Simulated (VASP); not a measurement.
# Hf3SiC (an interface model) in VASP: relaxation of the atoms with revPBE+D3(BJ)

Aim: the relaxation of the atoms of Hf3SiC (an interface model) with revPBE+D3(BJ).

All numbers are computed with VASP 6.6.1; they aren't measurements. Logs are shortened: lines on timing, memory, paths and dates and some standing lists are left out, and cuts for length are marked.

**1. The cell of the first run**

The cell holds layers of an interface, 5 atoms: a = 3.096 Å, b = 3.096 Å, c = 21.900 Å, α = 90.00°, β = 90.00°, γ = 120.00°.

**2. Relaxation of the atoms, revPBE+D3(BJ)**

INCAR reads:

```
SYSTEM = Hf3SiC
PREC = Accurate
ENCUT = 520
EDIFF = 1E-7
ISMEAR = 1
SIGMA = 0.1
LREAL = .False.
LASPH = .True.
NELM = 120
ALGO = Normal
ISIF = 2
LWAVE = .False.
LCHARG = .False.
LDIPOL = .True.
IDIPOL = 3
DIPOL = 0.5 0.5 0.525
GGA = RE
IVDW = 12
IBRION = 2
NSW = 80
EDIFFG = -0.02
GGA_COMPAT = .False.
NELMIN = 4
NELMDL = -8
```

KPOINTS reads:

```
regular mesh
0
Gamma
  12 12 1
  0 0 0
```

POSCAR reads:

```
Hf3SiC
1.0
    3.0962195318      0.0000000000      0.0000000000
   -1.5481097659      2.6814047703      0.0000000000
    0.0000000000      0.0000000000     21.8999602801
Hf Si C
3 1 1
Selective dynamics
Direct
    0.6666666667      0.3333333333      0.3196352829  F F F
    0.3333333333      0.6666666667      0.4303486848  T T T
    0.6666666667      0.3333333333      0.5539305500  T T T
    0.0000000000      1.0000000000      0.6559420075  T T T
    0.6666666667      0.3333333333      0.6636898740  T T T
```

Potentials or basis: VASP PAW PBE potentials, release 64 (Hf_pv, Si, C).

Command:

```sh
$ cat potpaw_PBE.64/Hf_pv/POTCAR potpaw_PBE.64/Si/POTCAR potpaw_PBE.64/C/POTCAR > POTCAR
$ mpirun -np 1 vasp_std > vasp.out
```

OUTCAR:

```text
SYSTEM = Hf3SiC
   PREC = Accurate
   ENCUT = 520
   EDIFF = 1E-7
   ISMEAR = 1
   LREAL = .False.
   LASPH = .True.
   NELM = 120
   ISIF = 2
   GGA = RE
   IVDW = 12
   IBRION = 2
   NSW = 80
   EDIFFG = -0.02
   NELMIN = 4
   NELMDL = -8
 IVDW          = 12

 ion  position               nearest neighbor table
   1  0.667  0.333  0.320-   2 3.01   2 3.01   2 3.01
   2  0.333  0.667  0.430-   1 3.01   1 3.01   1 3.01   3 3.24   3 3.24   3 3.24
   3  0.667  0.333  0.554-   5 2.40   4 2.86   4 2.86   4 2.86   2 3.24   2 3.24   2 3.24
   4  0.000  0.000  0.656-   5 1.80   5 1.80   5 1.80   3 2.86   3 2.86   3 2.86
   5  0.667  0.333  0.664-   4 1.80   4 1.80   4 1.80   3 2.40

  LATTYP: Found a hexagonal cell.
 ALAT       =     3.0962195318
 C/A-ratio  =     7.0731290385

  Lattice vectors:

 A1 = (   3.0962195318,   0.0000000000,   0.0000000000)
 A2 = (  -1.5481097659,   2.6814047703,   0.0000000000)
 A3 = (   0.0000000000,   0.0000000000,  21.8999602801)

Analysis of symmetry for initial positions (statically):
=====================================================================
 Subroutine PRICEL returns:
 Original cell was already a primitive cell.

 Routine SETGRP: Setting up the symmetry group for a
 hexagonal supercell.

 Subroutine GETGRP returns: Found  6 space group operations
 (whereof  6 operations were pure point group operations)
 out of a pool of 24 trial point group operations.

The static configuration has the point symmetry C_3v.

Analysis of symmetry for dynamics (positions and initial velocities):
=====================================================================
 Subroutine PRICEL returns:
 Original cell was already a primitive cell.

 Routine SETGRP: Setting up the symmetry group for a
 hexagonal supercell.

 Subroutine GETGRP returns: Found  6 space group operations
 (whereof  6 operations were pure point group operations)
 out of a pool of 24 trial point group operations.

The dynamic configuration has the point symmetry C_3v.

Analysis of constrained symmetry for selective dynamics:
=====================================================================
 Subroutine PRICEL returns:
 Original cell was already a primitive cell.

 Routine SETGRP: Setting up the symmetry group for a
 hexagonal supercell.

 Subroutine GETGRP returns: Found  6 space group operations
 (whereof  6 operations were pure point group operations)
 out of a pool of 24 trial point group operations.

The constrained configuration has the point symmetry C_3v.

 Subroutine INISYM returns: Found  6 space group operations
 (whereof  6 operations are pure point group operations),
 and found     1 'primitive' translations

----------------------------------------------------------------------------------------

                                     Primitive cell

  volume of cell :     181.8182

  direct lattice vectors                    reciprocal lattice vectors
     3.096219532  0.000000000  0.000000000     0.322974514  0.186469423  0.000000000
    -1.548109766  2.681404770  0.000000000     0.000000000  0.372938846  0.000000000
     0.000000000  0.000000000 21.899960280     0.000000000  0.000000000  0.045662183

  length of vectors
     3.096219532  3.096219532 21.899960280     0.372938846  0.372938846  0.045662183

  position of ions in fractional coordinates (direct lattice)
     0.666666667  0.333333333  0.319635283
     0.333333333  0.666666667  0.430348685
     0.666666667  0.333333333  0.553930550
     0.000000000  0.000000000  0.655942008
     0.666666667  0.333333333  0.663689874

  ion indices of the primitive-cell ions
   primitive index   ion index
                 1           1
                 2           2
                 3           3
                 4           4
                 5           5

----------------------------------------------------------------------------------------

 KPOINTS: regular mesh

Automatic generation of k-mesh.
 Grid dimensions read from file:
 generate k-points for:   12   12    1

 Generating k-lattice:

  Cartesian coordinates                     Fractional coordinates (reciprocal lattice)
     0.026914543  0.015539119  0.000000000     0.083333333  0.000000000  0.000000000
     0.000000000  0.031078237  0.000000000     0.000000000  0.083333333  0.000000000
     0.000000000  0.000000000  0.045662183     0.000000000  0.000000000  1.000000000

  Length of vectors
     0.031078237  0.031078237  0.045662183

  Shift w.r.t. Gamma in fractional coordinates (k-lattice)
     0.000000000  0.000000000  0.000000000

 Subroutine IBZKPT returns following result:
 ===========================================

 Found     19 irreducible k-points:

 Following reciprocal coordinates:
            Coordinates               Weight
  0.000000  0.000000  0.000000      1.000000
  0.083333  0.000000  0.000000      6.000000
  0.166667  0.000000  0.000000      6.000000
  0.250000 -0.000000  0.000000      6.000000
  0.333333  0.000000  0.000000      6.000000
  0.416667 -0.000000  0.000000      6.000000
[... 11 lines left out ...]
  0.333333  0.250000  0.000000     12.000000
  0.333333  0.333333  0.000000      2.000000
   k-points           NKPTS =     19   k-points in BZ     NKDIM =     19   number of bands    NBANDS=     23
   number of dos      NEDOS =    301   number of ions     NIONS =      5
   total plane-waves  NPLWV =  96768
   dimension x,y,z NGX =    24 NGY =   24 NGZ =  168
   dimension x,y,z NGXF=    48 NGYF=   48 NGZF=  336
   ions per type =               3   1   1
   NGX,Y,Z   is equivalent  to a cutoff of  12.89, 12.89, 12.75 a.u.
   NGXF,Y,Z  is equivalent  to a cutoff of  25.77, 25.77, 25.51 a.u.
 SYSTEM =  Hf3SiC
   PREC   = accura    normal or accurate (medium, high low for compatibility)
   ISTART =      0    job   : 0-new  1-cont  2-samecut
   ICHARG =      2    charge: 1-file 2-atom 10-const
   ISPIN  =      1    spin polarized calculation?
   LNONCOLLINEAR =      F non collinear calculations
   LSORBIT =      F    spin-orbit coupling
   LASPH  =      T    aspherical Exc in radial PAW
   ENCUT  =  520.0 eV  38.22 Ry    6.18 a.u.   5.76  5.76 40.72*2*pi/ulx,y,z
   NELM   =    120;   NELMIN=  4; NELMDL= -8     # of ELM steps
   EDIFF  = 0.1E-06   stopping-criterion for ELM
   LREAL  =      F    real-space projection
   EDIFFG = -.2E-01   stopping-criterion for IOM
   NSW    =     80    number of steps for IOM
   IBRION =      2    ionic relax: 0-MD 1-quasi-New 2-CG
   NFREE  =      1    steps in history (QN), initial steepest desc. (CG)
   ISIF   =      2    stress and relaxation
   ISYM   =      2    0-nonsym 1-usesym 2-fastsym
   POTIM  = 0.5000    time-step for ionic-motion
   TEBEG  =    0.0;   TEEND  =   0.0 temperature during run
   PSTRESS=    0.0 pullay stress
   NELECT =      38.0000    total number of electrons
   NUPDOWN=      -1.0000    fix difference up-down
   EMIN   =  10.00;   EMAX   =-10.00  energy-range for DOS
   EFERMI =   0.00;   METHOD = LEGACY
   ISMEAR =     1;   SIGMA  =   0.10  broadening in eV -4-tet -1-fermi 0-gaus
   EFERMI_NEDOS =   21; number of points for ismear=-14 and -15
   IALGO  =     38    algorithm
   IMIX   =      4    mixing-type and parameters
     AMIX     =   0.40;   BMIX     =  1.00
     AMIX_MAG =   1.60;   BMIX_MAG =  1.00
  volume/ion in A,a.u.               =      36.36       245.39
  Fermi-wavevector in a.u.,A,eV,Ry     =   0.971531  1.835928 12.842178  0.943873
  Thomas-Fermi vector in A             =   2.101756
   LORBIT       =      0    0 simple, 1 ext, 2 COOP (PROOUT), +10 PAW based schemes
   GGA     = RE    functional components
   LHFCALC =     F    Hartree Fock is set to
   AEXX    =    0.0000 exact exchange contribution
   IVDW    =    12    specifies the selected vdW correction
   LEPSILON=     F    determine dielectric tensor
   LRPA    =     F    only Hartree local field effects (RPA)
 conjugate gradient relaxation of ions
 non-spin polarized calculation
 Methfessel and Paxton  Order N= 1 SIGMA  =   0.10
  energy-cutoff  :      520.00
  volume of cell :      181.82
 maximum number of plane-waves:      4919
 NGX is ok and might be reduce to    24
   NGX = 11   NGY = 11   NGZ = 81

 dipolmoment           0.000000      0.000000     -0.894624 electrons x Angstroem

--------------------------------------- Ionic step        1  -------------------------------------------

 number of electron      38.0000000 magnetization

 Free energy of the ion-electron system (eV)
  ---------------------------------------------------
  ext. energy  EPLUGINS =         0.00000000
  ---------------------------------------------------
  free energy    TOTEN  =       -41.56367433 eV

  energy without entropy =      -41.56019667  energy(sigma->0) =      -41.56251511

------------------------ aborting loop because EDIFF is reached ----------------------------------------

 vacuum level on the upper side and lower side of the slab       (xc-potential included)        -0.088        -0.577

 Edisp (eV)   -2.81630

 E8    (eV) :    -2.0985

  FORCE on cell =-STRESS in cart. coord.  units (eV):
  Direction    XX          YY          ZZ          XY          YZ          ZX
  --------------------------------------------------------------------------------------
  -------------------------------------------------------------------------------------
  Total       2.85516     2.85516    -0.02664     0.00000     0.00000    -0.00000
  in kB      25.15959    25.15959    -0.23472     0.00000     0.00000    -0.00000
  external pressure =       16.69 kB  Pullay stress =        0.00 kB
[... 67 lines left out ...]
  energy  without entropy=      -44.3768441271  energy(sigma->0) =      -44.37902566

--------------------------------------- Ionic step        3  -------------------------------------------

 number of electron      38.0000000 magnetization

 dipolmoment           0.000000      0.000000      0.016819 electrons x Angstroem

 Free energy of the ion-electron system (eV)
  ---------------------------------------------------
  ext. energy  EPLUGINS =         0.00000000
  ---------------------------------------------------
  free energy    TOTEN  =       -41.56382056 eV

  energy without entropy =      -41.56070326  energy(sigma->0) =      -41.56278146

 E-fermi :   0.4744     XC(G=0):  -6.0409

 val. band max:        0.4405367692   @ k =   0.1667   0.0833   0.0000
 cond. band min:       0.4883201862   @ k =   0.3333   0.1667   0.0000
 fundamental gap:      0.0477834171
 Fermi energy:         0.4744398776

 k-point     1 :       0.0000    0.0000    0.0000
  band No.  band energies     occupation
      1     -30.4288      2.00000
      2     -29.9447      2.00000
      3     -29.7757      2.00000
      4     -29.7757      2.00000
      5     -29.5878      2.00000
      6     -29.3783      2.00000
[... 483 lines left out ...]
     22       0.8319     -0.00001
     23       1.0218     -0.00000

------------------------ aborting loop because EDIFF is reached ----------------------------------------

 vacuum level on the upper side and lower side of the slab       (xc-potential included)         0.030        -0.511

 Edisp (eV)   -2.81632

 E8    (eV) :    -2.0986

  FORCE on cell =-STRESS in cart. coord.  units (eV):
  Direction    XX          YY          ZZ          XY          YZ          ZX
  --------------------------------------------------------------------------------------
  -------------------------------------------------------------------------------------
  Total       2.83421     2.83421    -0.08792     0.00000     0.00000     0.00000
  in kB      24.97500    24.97500    -0.77476     0.00000     0.00000     0.00000
  external pressure =       16.39 kB  Pullay stress =        0.00 kB
[... 20 lines left out ...]
  FREE ENERGIE OF THE ION-ELECTRON SYSTEM (eV)
  ---------------------------------------------------
  free  energy   TOTEN  =       -44.3801450056 eV

  energy  without entropy=      -44.3770277072  energy(sigma->0) =      -44.37910591

 reached required accuracy - stopping structural energy minimisation

 vacuum level on the upper side and lower side of the slab         4.978         4.441
```

Wall time 11 min (1 thread of Intel Xeon 8259CL, shared host); peak memory 0.37 GiB.

What came out:

```
Free energy                : -44.3801 eV
Energy gained by relaxing  : 0.0 meV/atom
Ionic steps                : 3
Band gap on the k mesh     : zero (bands 19 and 20 overlap by 1.25 eV)
Dispersion energy per atom : -0.563 eV
```

The path:
| step | energy change (eV) | largest force on free atoms (eV/Å) | pressure (GPa) |
| --- | --- | --- | --- |
| 1 | 0.0000 | 0.0517 | 1.67 |
| 2 | -0.0001 | 0.0215 | 1.65 |
| 3 | -0.0002 | 0.0054 | 1.64 |

Final structure:
```
CELL_PARAMETERS angstrom
3.09622 0.00000 0.00000
-1.54811 2.68140 0.00000
0.00000 0.00000 21.89996
ATOMIC_POSITIONS crystal
Hf 0.66667 0.33333 0.31964
Hf 0.33333 0.66667 0.43047
Hf 0.66667 0.33333 0.55373
Si 0.00000 0.00000 0.65603
C 0.66667 0.33333 0.66371
```

Caveat: the PAW data sets were made with another functional, which shifts forces and pressure a little; spin-orbit coupling is left out, which moves the levels of the heavy elements.

The gap in the log of VASP goes by the Fermi energy; the results here count the filled bands.